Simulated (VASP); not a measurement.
Set up this calculation in VASP 6.6.1, as the native input.

| Property | Result |
| --- | --- |
| Task | electric field gradients |
| Functional | LDA |
| Potentials or basis | VASP PAW LDA potentials, release 64 (Si) |
| Cutoff | 400 eV |
| k mesh | 12 × 12 × 12 |
| Occupations | fermi-dirac, width 0.08 eV |
| Spin | no spin polarisation |
| Dipole correction | no |
| Further INCAR settings | ALGO = Normal; EDIFF = 1e-08; NBANDS = 11 |

The structure of Si lies in POSCAR:

```
Si
1.0
    0.0000000000      2.7154700000      2.6883153000
    2.7154700000      0.0000000000      2.6883153000
    2.7154700000      2.7154700000      0.0000000000
Si
2
Direct
    0.5000000000      0.5000000000      0.5000000000
    0.7500000000      0.7500000000      0.7500000000
```

This cell differs from its parent crystal: zz strain of -1 %.

These files were run (other wordings do the same):

INCAR

```
PREC = Accurate
ENCUT = 400
EDIFF = 1E-8
ISMEAR = -1
SIGMA = 0.08
LREAL = F
LASPH = T
NELM = 120
ALGO = Normal
ISIF = 2
LWAVE = F
LCHARG = F
LEFG = T
NBANDS = 11
GGA_COMPAT = F
```

KPOINTS

```
Automatic mesh
0
Gamma
  12 12 12
```

Potentials or basis: VASP PAW LDA potentials, release 64 (Si).

Launch:

```sh
$ cat potpaw_LDA.64/Si/POTCAR > POTCAR
$ mpirun -np 1 vasp_std > vasp.out
```

Results of the run:

The pressure is -0.5 GPa. The band gap on the k mesh is 0.35 eV (least direct gap 2.46 eV). The largest electric field gradient by atom is Si +0.10 V/Å².

Caveat: the cell differs from its parent crystal (zz strain of -1 %); without QUAD_EFG the Cq values of the log hold for a quadrupole moment of 1 mb, not for the nuclei.

Wall time 36 s on 1 thread of Intel Xeon 8481C, on a shared host, peak memory 0.16 GiB.
